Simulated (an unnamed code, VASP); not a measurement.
GaAs in VASP and in the unnamed code

```
Ga As
1.0
    -5.65795    5.65795   -5.65795
    -5.65795   -5.65795    5.65795
     5.65795    5.65795    5.65795
Ga As
16 16
Cartesian
  -5.6580 2.8290 2.8290
  0.0000 5.6580 0.0000
  -2.8290 2.8290 5.6580
  0.0000 2.8290 2.8290
  2.8290 5.6580 2.8290
  -5.6580 -2.8290 2.8290
  0.0000 0.0000 5.6580
  2.8290 2.8290 5.6580
  0.0000 0.0000 0.0000
  -2.8290 -2.8290 5.6580
  -2.8290 5.6580 2.8290
  -5.6580 2.8290 -2.8290
  -2.8290 5.6580 -2.8290
  -5.6580 0.0000 0.0000
  -2.8290 2.8290 0.0000
  -2.8290 0.0000 2.8290
  4.2435 4.2435 4.2435
  -1.4145 7.0724 1.4145
  -4.2435 4.2435 -4.2435
  -1.4145 4.2435 4.2435
  -4.2435 1.4145 -1.4145
  -1.4145 4.2435 -1.4145
  -1.4145 1.4145 7.0724
  -4.2435 -1.4145 1.4145
  -1.4145 1.4145 1.4145
  1.4145 4.2435 1.4145
  -4.2435 -4.2435 4.2435
  -1.4145 -1.4145 4.2435
  1.4145 1.4145 4.2435
  -7.0724 1.4145 1.4145
  -4.2435 4.2435 1.4145
  -4.2435 1.4145 4.2435
```

Alike in both runs: task single point; functional PBEsol; k mesh 3 × 3 × 3; occupations gaussian, width 0.02 eV; no spin polarisation.

```csv
,VASP,unnamed code
version,VASP 6.6.1,unnamed code
potentials or method,"VASP PAW PBE potentials, release 64 (Ga_d, As)","scalar-relativistic, plane waves, PAW"
plane-wave cutoff (eV),500,420
valence electrons in the cell,288,448
```

|  | VASP | unnamed code | unnamed code less VASP |
| --- | --- | --- | --- |
| gap on the k mesh at the Fermi level (eV) | 0.44 | 0.43 | -0.014 |
| least direct gap on the mesh (eV) | 0.44 | 0.43 | -0.014 |
| pressure (GPa) | 0.2 | 0.0 | -0.16 |

VASP's potentials were made for PBE, not for PBEsol. VASP's potentials hold 288 valence electrons a cell and the unnamed code's 448, so a difference there can come from the potentials and not from the codes.

Time and hardware:

- unnamed code: 45 s of wall time on 4 threads of an Arm Neoverse V2, started by `dft run input.yaml --threads 4 --pin off --max-ram 8192MiB --backend cpu --events-out ev --progress --plain --runs-dir out`.

Each time is that of a single run on a host shared with other jobs, which can slow it. A time includes anything else that the run computed. The unnamed code was a development build. These times show the scale of the cost.
